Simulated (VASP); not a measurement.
# GaN in VASP: single point with PBE+D3(BJ)

Aim: the single point of GaN with PBE+D3(BJ).

All numbers are computed with VASP 6.6.1; they aren't measurements. Logs are shortened: lines on timing, memory, paths and dates and some standing lists are left out, and cuts for length are marked.

**1. The cell of the first run**

The cell holds a sheet with vacuum, 2 atoms: a = 3.207 Å, b = 3.207 Å, c = 23.800 Å, α = 90.00°, β = 90.00°, γ = 120.00°.

**2. Single point, PBE+D3(BJ)**

INCAR

```
SYSTEM = GaN
PREC = Accurate ; ENCUT = 520
EDIFF = 1E-6 ; ISMEAR = 0
SIGMA = 0.03 ; LREAL = .FALSE.
LASPH = .TRUE. ; NELM = 120
ALGO = Normal ; ISIF = 2
LWAVE = .FALSE. ; LCHARG = .FALSE.
LDIPOL = .TRUE. ; IDIPOL = 3
DIPOL = 0.5 0.5 0.294 ; GGA = PE
IVDW = 12 ; NBANDS = 16
GGA_COMPAT = .FALSE. ; NELMDL = -8
```

KPOINTS

```
regular mesh
0
G
  12 12 1
  0 0 0
```

POSCAR

```
GaN
1.0
    3.2065012487      0.0000000000      0.0000000000
   -1.6032506243      2.7769115386      0.0000000000
    0.0000000000      0.0000000000     23.8000000000
Ga N
1 1
Direct
    0.3333333333      0.6666666667      0.2941176471
    0.6666666667      0.3333333333      0.2941176471
```

Potentials or basis: VASP PAW PBE potentials, release 64 (Ga_d, N).

Launch:

```console
cat potpaw_PBE.64/Ga_d/POTCAR potpaw_PBE.64/N/POTCAR > POTCAR
mpirun -np 1 vasp_std > vasp.out
```

OUTCAR:

```text
SYSTEM = GaN
   PREC = Accurate
   ENCUT = 520
   EDIFF = 1E-6
   ISMEAR = 0
   LREAL = .FALSE.
   LASPH = .TRUE.
   NELM = 120
   ISIF = 2
   GGA = PE
   IVDW = 12
   NELMDL = -8
 IVDW          = 12

 ion  position               nearest neighbor table
   1  0.333  0.667  0.294-   2 1.85   2 1.85   2 1.85
   2  0.667  0.333  0.294-   1 1.85   1 1.85   1 1.85

  LATTYP: Found a hexagonal cell.
 ALAT       =     3.2065012487
 C/A-ratio  =     7.4224203124

  Lattice vectors:

 A1 = (   3.2065012487,   0.0000000000,   0.0000000000)
 A2 = (  -1.6032506243,   2.7769115386,   0.0000000000)
 A3 = (   0.0000000000,   0.0000000000,  23.8000000000)

Analysis of symmetry for initial positions (statically):
=====================================================================
 Subroutine PRICEL returns:
 Original cell was already a primitive cell.

 Routine SETGRP: Setting up the symmetry group for a
 hexagonal supercell.

 Subroutine GETGRP returns: Found 12 space group operations
 (whereof  6 operations were pure point group operations)
 out of a pool of 24 trial point group operations.

The static configuration has the point symmetry C_3v.
 The point group associated with its full space group is D_3h.

Analysis of symmetry for dynamics (positions and initial velocities):
=====================================================================
 Subroutine PRICEL returns:
 Original cell was already a primitive cell.

 Routine SETGRP: Setting up the symmetry group for a
 hexagonal supercell.

 Subroutine GETGRP returns: Found 12 space group operations
 (whereof  6 operations were pure point group operations)
 out of a pool of 24 trial point group operations.

The dynamic configuration has the point symmetry C_3v.
 The point group associated with its full space group is D_3h.

 Subroutine INISYM returns: Found 12 space group operations
 (whereof  6 operations are pure point group operations),
 and found     1 'primitive' translations

----------------------------------------------------------------------------------------

                                     Primitive cell

  volume of cell :     211.9193

  direct lattice vectors                    reciprocal lattice vectors
     3.206501249  0.000000000  0.000000000     0.311866400  0.180056150  0.000000000
    -1.603250624  2.776911539  0.000000000     0.000000000  0.360112300  0.000000000
     0.000000000  0.000000000 23.800000000     0.000000000  0.000000000  0.042016807

  length of vectors
     3.206501249  3.206501249 23.800000000     0.360112300  0.360112300  0.042016807

  position of ions in fractional coordinates (direct lattice)
     0.333333333  0.666666667  0.294117647
     0.666666667  0.333333333  0.294117647

  ion indices of the primitive-cell ions
   primitive index   ion index
                 1           1
                 2           2

----------------------------------------------------------------------------------------

 KPOINTS: regular mesh

Automatic generation of k-mesh.
 Grid dimensions read from file:
 generate k-points for:   12   12    1

 Generating k-lattice:

  Cartesian coordinates                     Fractional coordinates (reciprocal lattice)
     0.025988867  0.015004679  0.000000000     0.083333333  0.000000000  0.000000000
     0.000000000  0.030009358  0.000000000     0.000000000  0.083333333  0.000000000
     0.000000000  0.000000000  0.042016807     0.000000000  0.000000000  1.000000000

  Length of vectors
     0.030009358  0.030009358  0.042016807

  Shift w.r.t. Gamma in fractional coordinates (k-lattice)
     0.000000000  0.000000000  0.000000000

 Subroutine IBZKPT returns following result:
 ===========================================

 Found     19 irreducible k-points:

 Following reciprocal coordinates:
            Coordinates               Weight
  0.000000  0.000000  0.000000      1.000000
  0.083333  0.000000  0.000000      6.000000
  0.166667  0.000000  0.000000      6.000000
  0.250000  0.000000  0.000000      6.000000
  0.333333  0.000000  0.000000      6.000000
  0.416667  0.000000  0.000000      6.000000
[... 11 lines left out ...]
  0.333333  0.250000  0.000000     12.000000
  0.333333  0.333333  0.000000      2.000000
   k-points           NKPTS =     19   k-points in BZ     NKDIM =     19   number of bands    NBANDS=     16
   number of dos      NEDOS =    301   number of ions     NIONS =      2
   total plane-waves  NPLWV = 103680
   dimension x,y,z NGX =    24 NGY =   24 NGZ =  180
   dimension x,y,z NGXF=    48 NGYF=   48 NGZF=  360
   ions per type =               1   1
   NGX,Y,Z   is equivalent  to a cutoff of  12.44, 12.44, 12.57 a.u.
   NGXF,Y,Z  is equivalent  to a cutoff of  24.89, 24.89, 25.15 a.u.
 SYSTEM =  GaN
   PREC   = accura    normal or accurate (medium, high low for compatibility)
   ISTART =      0    job   : 0-new  1-cont  2-samecut
   ICHARG =      2    charge: 1-file 2-atom 10-const
   ISPIN  =      1    spin polarized calculation?
   LNONCOLLINEAR =      F non collinear calculations
   LSORBIT =      F    spin-orbit coupling
   LASPH  =      T    aspherical Exc in radial PAW
   ENCUT  =  520.0 eV  38.22 Ry    6.18 a.u.   5.96  5.96 44.25*2*pi/ulx,y,z
   NELM   =    120;   NELMIN=  2; NELMDL= -8     # of ELM steps
   EDIFF  = 0.1E-05   stopping-criterion for ELM
   LREAL  =      F    real-space projection
   EDIFFG = 0.1E-04   stopping-criterion for IOM
   NSW    =      0    number of steps for IOM
   IBRION =     -1    ionic relax: 0-MD 1-quasi-New 2-CG
   NFREE  =      0    steps in history (QN), initial steepest desc. (CG)
   ISIF   =      2    stress and relaxation
   ISYM   =      2    0-nonsym 1-usesym 2-fastsym
   POTIM  = 0.5000    time-step for ionic-motion
   TEBEG  =    0.0;   TEEND  =   0.0 temperature during run
   PSTRESS=    0.0 pullay stress
   NELECT =      18.0000    total number of electrons
   NUPDOWN=      -1.0000    fix difference up-down
   EMIN   =  10.00;   EMAX   =-10.00  energy-range for DOS
   EFERMI =   0.00;   METHOD = LEGACY
   ISMEAR =     0;   SIGMA  =   0.03  broadening in eV -4-tet -1-fermi 0-gaus
   EFERMI_NEDOS =   21; number of points for ismear=-14 and -15
   IALGO  =     38    algorithm
   IMIX   =      4    mixing-type and parameters
     AMIX     =   0.40;   BMIX     =  1.00
     AMIX_MAG =   1.60;   BMIX_MAG =  1.00
  volume/ion in A,a.u.               =     105.96       715.05
  Fermi-wavevector in a.u.,A,eV,Ry     =   0.719629  1.359902  7.046000  0.517866
  Thomas-Fermi vector in A             =   1.808874
   LORBIT       =      0    0 simple, 1 ext, 2 COOP (PROOUT), +10 PAW based schemes
   GGA     = PE    functional components
   LHFCALC =     F    Hartree Fock is set to
   AEXX    =    0.0000 exact exchange contribution
   IVDW    =    12    specifies the selected vdW correction
   LEPSILON=     F    determine dielectric tensor
   LRPA    =     F    only Hartree local field effects (RPA)
 non-spin polarized calculation
 Gauss-broadening in eV      SIGMA  =   0.03
  energy-cutoff  :      520.00
  volume of cell :      211.92
 maximum number of plane-waves:      5760
 NGX is ok and might be reduce to    24

 dipolmoment           0.000000      0.000000     -0.000013 electrons x Angstroem

 number of electron      17.9999984 magnetization

 dipolmoment           0.000000      0.000000      0.000005 electrons x Angstroem

 Free energy of the ion-electron system (eV)
  ---------------------------------------------------
  ext. energy  EPLUGINS =         0.00000000
  ---------------------------------------------------
  free energy    TOTEN  =       -11.45448506 eV

  energy without entropy =      -11.45448506  energy(sigma->0) =      -11.45448506

 E-fermi :  -3.9934     XC(G=0):  -1.8592

 val. band max:       -4.1911241449   @ k =   0.3333   0.3333   0.0000
 cond. band min:      -2.0044151147   @ k =   0.0000   0.0000   0.0000
 fundamental gap:      2.1867090302
 Fermi energy:        -3.9933519591

 k-point     1 :       0.0000    0.0000    0.0000
  band No.  band energies     occupation
      1     -19.4746      2.00000
      2     -17.5489      2.00000
      3     -17.5489      2.00000
      4     -17.3056      2.00000
      5     -17.3056      2.00000
      6     -16.6368      2.00000
[... 8 lines left out ...]
     15       2.4577      0.00000
     16       2.7969      0.00000

 k-point     2 :       0.0833    0.0000    0.0000
  band No.  band energies     occupation
      1     -19.4215      2.00000
      2     -17.5528      2.00000
      3     -17.5292      2.00000
      4     -17.3142      2.00000
      5     -17.3069      2.00000
      6     -16.5993      2.00000
[... 8 lines left out ...]
     15       2.6095      0.00000
     16       2.8777      0.00000

 k-point     3 :       0.1667    0.0000    0.0000
  band No.  band energies     occupation
      1     -19.2806      2.00000
      2     -17.5567      2.00000
      3     -17.4746      2.00000
      4     -17.3373      2.00000
      5     -17.3103      2.00000
      6     -16.4814      2.00000
[... 8 lines left out ...]
     15       3.0425      0.00000
     16       3.1031      0.00000

 k-point     4 :       0.2500    0.0000    0.0000
  band No.  band energies     occupation
      1     -19.1032      2.00000
      2     -17.5458      2.00000
      3     -17.3980      2.00000
      4     -17.3682      2.00000
      5     -17.3149      2.00000
      6     -16.2678      2.00000
[... 8 lines left out ...]
     15       3.4829      0.00000
     16       3.6409      0.00000

 k-point     5 :       0.3333    0.0000    0.0000
  band No.  band energies     occupation
      1     -18.9518      2.00000
      2     -17.5165      2.00000
      3     -17.3983      2.00000
      4     -17.3196      2.00000
      5     -17.3189      2.00000
      6     -15.9550      2.00000
[... 8 lines left out ...]
     15       4.1546      0.00000
     16       4.2853      0.00000

 k-point     6 :       0.4167    0.0000    0.0000
  band No.  band energies     occupation
      1     -18.8621      2.00000
      2     -17.4851      2.00000
      3     -17.4198      2.00000
      4     -17.3230      2.00000
      5     -17.2593      2.00000
      6     -15.6186      2.00000
[... 8 lines left out ...]
     15       5.1293      0.00000
     16       5.1333      0.00000
[... 172 lines left out ...]
 k-point    16 :       0.4167    0.1667    0.0000
  band No.  band energies     occupation
      1     -18.7884      2.00000
      2     -17.5057      2.00000
      3     -17.4197      2.00000
      4     -17.3399      2.00000
      5     -17.2415      2.00000
      6     -15.2937      2.00000
[... 8 lines left out ...]
     15       6.3268      0.00000
     16       6.3577      0.00000

 k-point    17 :       0.2500    0.2500    0.0000
  band No.  band energies     occupation
      1     -18.8068      2.00000
      2     -17.5325      2.00000
      3     -17.4088      2.00000
      4     -17.3430      2.00000
      5     -17.2579      2.00000
      6     -15.4446      2.00000
[... 8 lines left out ...]
     15       5.2948      0.00000
     16       5.3296      0.00000

 k-point    18 :       0.3333    0.2500    0.0000
  band No.  band energies     occupation
      1     -18.7616      2.00000
      2     -17.5244      2.00000
      3     -17.4126      2.00000
      4     -17.3514      2.00000
      5     -17.2453      2.00000
      6     -15.1954      2.00000
[... 8 lines left out ...]
     15       6.1864      0.00000
     16       6.2959      0.00000

 k-point    19 :       0.3333    0.3333    0.0000
  band No.  band energies     occupation
      1     -18.7421      2.00000
      2     -17.5274      2.00000
      3     -17.4101      2.00000
      4     -17.3584      2.00000
      5     -17.2446      2.00000
      6     -15.0929      2.00000
[... 8 lines left out ...]
     15       6.9507      0.00000
     16       7.3347      0.00000

------------------------ aborting loop because EDIFF is reached ----------------------------------------

 vacuum level on the upper side and lower side of the slab       (xc-potential included)        -0.007        -0.007

 Edisp (eV)   -0.17710

 E8    (eV) :    -0.0752

  FORCE on cell =-STRESS in cart. coord.  units (eV):
  Direction    XX          YY          ZZ          XY          YZ          ZX
  --------------------------------------------------------------------------------------
  -------------------------------------------------------------------------------------
  Total      -0.05112    -0.05112    -0.01324    -0.00000     0.00000    -0.00000
  in kB      -0.38645    -0.38645    -0.10010    -0.00000     0.00000    -0.00000
  external pressure =       -0.29 kB  Pullay stress =        0.00 kB

 VOLUME and BASIS-vectors are now :
 -----------------------------------------------------------------------------
  energy-cutoff  :      520.00
  volume of cell :      211.92
      direct lattice vectors                 reciprocal lattice vectors
     3.206501249  0.000000000  0.000000000     0.311866400  0.180056150  0.000000000
    -1.603250624  2.776911539  0.000000000     0.000000000  0.360112300  0.000000000
     0.000000000  0.000000000 23.800000000     0.000000000  0.000000000  0.042016807

 POSITION                                       TOTAL-FORCE (eV/Angst)
 -----------------------------------------------------------------------------------
     -0.00000      1.85127      7.00000         0.000000     -0.000000      0.000000
      1.60325      0.92564      7.00000        -0.000000      0.000000      0.000000
 -----------------------------------------------------------------------------------
    total drift:                                0.000006     -0.000004      0.000279

  FREE ENERGIE OF THE ION-ELECTRON SYSTEM (eV)
  ---------------------------------------------------
  free  energy   TOTEN  =       -11.6315809429 eV

  energy  without entropy=      -11.6315809429  energy(sigma->0) =      -11.63158094

 vacuum level on the upper side and lower side of the slab         1.097         1.097
```

Wall time 3.4 min (1 thread of Intel Xeon 8259CL, shared host); peak memory 0.32 GiB.

What came out:

| Property | Result |
| --- | --- |
| Free energy | -11.6316 eV |
| Band gap on the k mesh | 2.19 eV (least direct gap 2.48 eV) |
| Dispersion energy per atom | -0.089 eV |
